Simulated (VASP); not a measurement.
Runs of VASP 6.6.1 on Te3MoPt. The structure is that of space group R-3m (No. 166), or close to it. The cells are those of the table. The cell was generated, and may not be a known phase.

| task | spin | cell | k mesh | cutoff (eV) | gap on the mesh (eV) | pressure (GPa) | moment (μB) | relaxed volume (Å³/atom) |
| --- | --- | --- | --- | --- | --- | --- | --- | --- |
| single point | collinear | a = 5.352 Å, angles 73.1°, 5 atoms | 6 × 6 × 6 | 520 | none | -0.1 | 0.06 | - |
| single point | off | a = 5.396 Å, angles 71.8°, 5 atoms | 3 × 3 × 3 | 520 | none | (b) | - | - |
| single point | collinear | a = 5.351 Å, angles 73.1°, 5 atoms | 3 × 3 × 3 | 520 | none | 0.2 | (a) | - |
| single point | off | a = 5.468 Å, angles 72.1°, 5 atoms | 3 × 3 × 3 | 520 | none | -3.2 | - | - |
| single point | off | a = 5.351 Å, angles 73.1°, 5 atoms | 6 × 6 × 6 | 520 | none | -0.1 | - | - |
| relaxation of cell and atoms | off | relaxed from a = 5.468 Å, angles 72.1°, 5 atoms | 3 × 3 × 3 | 600 | none | 0.1 | - | 27.38 |
| relaxation of cell and atoms | off | relaxed from a = 5.396 Å, angles 71.8°, 5 atoms | 6 × 6 × 6 | 600 | none | 0.0 | - | 27.31 |

Alike in all rows: level PBE; potentials or basis VASP PAW PBE potentials, release 64 (Te, Mo_sv, Pt); smearing gaussian 0.1 eV.

Q: Estimate the missing entries.

A: (a) 0.00; (b) -0.4.

Caveats: some runs use coarse meshes; spin-orbit coupling is left out, which moves the levels of the heavy elements.

A k mesh can miss the band edges, and the runs leave out spin-orbit coupling on Mo, Pt, Te.

A gap of «none» marks levels without a gap at the run's occupations.

Wall times with 5 atoms in the input: PBE single point (5 runs), 22 s to 4.5 min each; PBE cell relaxation (2 runs), 2.2 to 6.8 min each. They ran on one MPI rank of Intel Xeon Platinum 8488C (Sapphire Rapids). Launch command: `mpirun -np 1 vasp_std > vasp.out`. The times give a sense of scale, and aren't a controlled comparison. The hosts were shared with other jobs.
